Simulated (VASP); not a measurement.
Runs of VASP 6.6.1 on CeCr2B2C. It takes space group P4/mmm (No. 123, tetragonal). Conventional cell: a = 3.763 Å, b = 3.763 Å, c = 4.956 Å, α = 90.00°, β = 90.00°, γ = 90.00°. Ce (site symmetry 4/mmm) has 2 C at 2.48 Å and 8 B at 2.88 Å and 8 Cr at 3.11 Å within 3.3 Å. Within 3.0 Å of B (site symmetry 4mm) lie 2 B at 2.22 to 2.74 Å and 4 Cr at 2.33 Å and 4 Ce at 2.88 Å and 4 C at 2.99 Å. Within 2.5 Å of Cr (site symmetry mmm) lie 2 C at 1.88 Å and 4 B at 2.33 Å. C (site symmetry 4/mmm) has 4 Cr at 1.88 Å and 2 Ce at 2.48 Å within 2.5 Å. 

```tsv
level	potentials or basis	k mesh	gap on the mesh (eV)	pressure (GPa)	largest force (eV/Å)
r2SCAN	VASP PAW PBE potentials, release 64 (Ce, B, Cr_pv, C)	6 × 6 × 5	none	-0.4	0.23
LDA	VASP PAW LDA potentials, release 64 (Ce, B, Cr_pv, C)	5 × 5 × 4	none	-9.3	0.10
r2SCAN	VASP PAW PBE potentials, release 64 (Ce, B, Cr_pv, C)	5 × 5 × 4, shifted	none	-0.5	0.27
revPBE	VASP PAW PBE potentials, release 64 (Ce, B, Cr_pv, C)	5 × 5 × 4	none	(a)	0.33
r2SCAN	VASP PAW PBE potentials, release 64 (Ce, B, Cr_pv, C)	5 × 5 × 4	none	-0.5	0.20
```

Alike in all rows: task single point; no spin polarisation; cell as given; cutoff (eV) 520; smearing fermi-dirac 0.1 eV.

Estimate the missing entries.

(a) 3.3.

Caveats: spin-orbit coupling is left out, which moves the levels of the heavy elements; the run has no spin polarisation; semilocal functionals describe open f shells poorly, which spoils levels, moments and volumes; the PAW data sets were made with another functional, which shifts forces and pressure a little (at least some runs); the cell stands under tension (at least some runs); the cell stands under pressure (at least some runs).

A k mesh can miss the band edges, and the runs leave out spin-orbit coupling on Ce.

A gap of «none» marks levels without a gap at the run's occupations.

Wall times with 6 atoms in the input: revPBE single point, 76 s; LDA single point, 1.7 min; r2SCAN single point (3 runs), 2.7 to 9 min each. They ran on one MPI rank of AMD EPYC 7R43 (Zen 3) or Intel Xeon 8259CL. Launch command: `mpirun -np 1 vasp_std > vasp.out`. This isn't a like-for-like benchmark. The hosts were shared, so the times are rough.
